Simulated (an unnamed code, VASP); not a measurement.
Two plane-wave programs on BaTiO3

Contents of POSCAR:

```
BaTiO3
1.0
    2.8276681600      1.6325549700      2.3177316100
   -2.8276681600      1.6325549700      2.3177316100
    0.0000000000     -3.2651099400      2.3177316100
Ba Ti O
1 1 3
Direct
    0.0334731600      0.9884685300      0.0018377600
    0.5061032600      0.5274847800      0.5372321600
    0.4862471500      0.4971470800      0.9711514600
    0.4740898700      0.9864150100      0.4720123700
    0.9787865600      0.4791845900      0.4964662400
```

INCAR.step1

```
SYSTEM = BaTiO3
  PREC = Accurate
  ENCUT = 520
  ISMEAR = -1
  SIGMA = 0.05
  LREAL = .FALSE.
  LASPH = .TRUE.
  NELM = 150
  LMAXMIX = 4
  LDAU = .TRUE.
  LDAUTYPE = 2
  LDAUL = -1 2 -1
  LDAUU = 0 5 0
  LDAUJ = 0 0 0
  NBANDS = 28
  GGA = PE
  ALGO = Normal
  EDIFF = 1E-4
  LWAVE = .TRUE.
  LCHARG = .FALSE.
```

Contents of INCAR.step2:

```
SYSTEM = BaTiO3
  PREC = Accurate
  ENCUT = 520
  EDIFF = 1E-6
  ISMEAR = -1
  SIGMA = 0.05
  LREAL = .FALSE.
  LASPH = .TRUE.
  NELM = 150
  ALGO = Normal
  ISIF = 2
  LWAVE = .FALSE.
  LCHARG = .FALSE.
  LMAXMIX = 4
  LDAU = .TRUE.
  LDAUTYPE = 2
  LDAUL = -1 2 -1
  LDAUU = 0 5 0
  LDAUJ = 0 0 0
  LDAUPRINT = 1
  METAGGA = R2SCAN
  LMIXTAU = .TRUE.
  NBANDS = 28
  ISTART = 1
```

File KPOINTS:

```
Automatic mesh
0
G
  7 7 7
  0 0 0
```

The input input.yaml:

```yaml
crystal:
  lattice:
    - [2.82766816, 1.63255497, 2.31773161]
    - [-2.82766816, 1.63255497, 2.31773161]
    - [0.0, -3.26510994, 2.31773161]
  atoms:
    - { symbol: Ba, position: [0.03347316, 0.98846853, 0.00183776] }
    - { symbol: Ti, position: [0.50610326, 0.52748478, 0.53723216] }
    - { symbol: O, position: [0.48624715, 0.49714708, 0.97115146] }
    - { symbol: O, position: [0.47408987, 0.98641501, 0.47201237] }
    - { symbol: O, position: [0.97878656, 0.47918459, 0.49646624] }
hamiltonian:
  xc: r2scan
  pseudopotentials: { kind: paw }
  hubbard: { sites: [{ species: Ti, l: d, u_eff: 5.0 }] }
kpoints:
  mp_grid: { grid: [7, 7, 7] }
  band_path:
    path:
      - [[0.0, 0.0, 0.0], [0.5, 0.0, 0.0], [0.5, 0.4974305484, -0.4974305484]]
      - [[0.5025694516, 0.5, 0.4974305484], [0.5, 0.5, 0.5], [0.0, 0.0, 0.0], [0.4987152742, 0.0, -0.4987152742]]
      - [[0.5012847258, 0.4987152742, 0.0], [0.5, 0.5, 0.0], [0.5012847258, 0.5012847258, 0.4974305484], [0.5, 0.5, 0.5]]
      - [[0.5, 0.0, 0.0], [0.5025694516, 0.4987152742, 0.4987152742]]
    npoints: 14
scf:
  occupations: { method: fermi_dirac, width: 0.05 }
  n_extra_bands: 12
output:
  forces: true
  stress: true
  eigenvalues: true
  fatbands: false
  write_density: true
  write_potential: true
  elf: true
  volumetric_format: npy
```

Alike in both runs: functional r2SCAN; k mesh 7 × 7 × 7; occupations fermi-dirac, width 0.05 eV; no spin polarisation; Hubbard terms Ti d U = 5.0 eV.

|  | VASP | unnamed code |
| --- | --- | --- |
| version | VASP 6.6.1 | unnamed code |
| potentials or method | VASP PAW PBE potentials, release 64 (Ba_sv, Ti_sv, O) | unnamed-code PAW |
| plane-wave cutoff (eV) | 520 | 500 |
| valence electrons in the cell | 40 | 40 |
| task | single point | band structure |

|  | VASP | unnamed code | unnamed code less VASP |
| --- | --- | --- | --- |
| gap on the k mesh at the Fermi level (eV) | 3.77 | 3.75 | -0.022 |
| least direct gap on the mesh (eV) | 4.29 | 4.24 | -0.050 |
| pressure (GPa) | 13.7 | 8.6 | -5.08 |
| traceless stress, the component that is largest in VASP (GPa) | -5.60 | -4.65 | +0.950 |
| rms of the force components (eV/Å) | 1.400 | 0.963 | -0.4369 |

VASP's potentials were made for PBE, not for r2SCAN. The programs project onto different local orbitals, so the same U acts differently, and such runs can settle in different states. Atom by atom the forces differ by 0.486 eV/Å (rms over components).

Neither program's run includes spin-orbit coupling. Noted on the unnamed code's run: the k mesh misses the band edges, so the gap on the mesh is wider than the one along the path.

Run times:

|  | VASP | unnamed code |
| --- | --- | --- |
| wall time | not given | 62 s |
| run on | 1 core | 2 threads |
| processor | Intel Xeon 6975P-C (Granite Rapids) | Arm Neoverse V2 |
| launch command | `mpirun -np 1 vasp_std > vasp.out` | `dft run input.yaml --threads 2 --pin off --max-ram 5632MiB --backend cpu --events-out ev --progress --plain --runs-dir out` |

Each run was timed once on a shared host, so it is rough. A time includes anything else that the run computed. The unnamed code was a development build. These times show the scale of the cost.
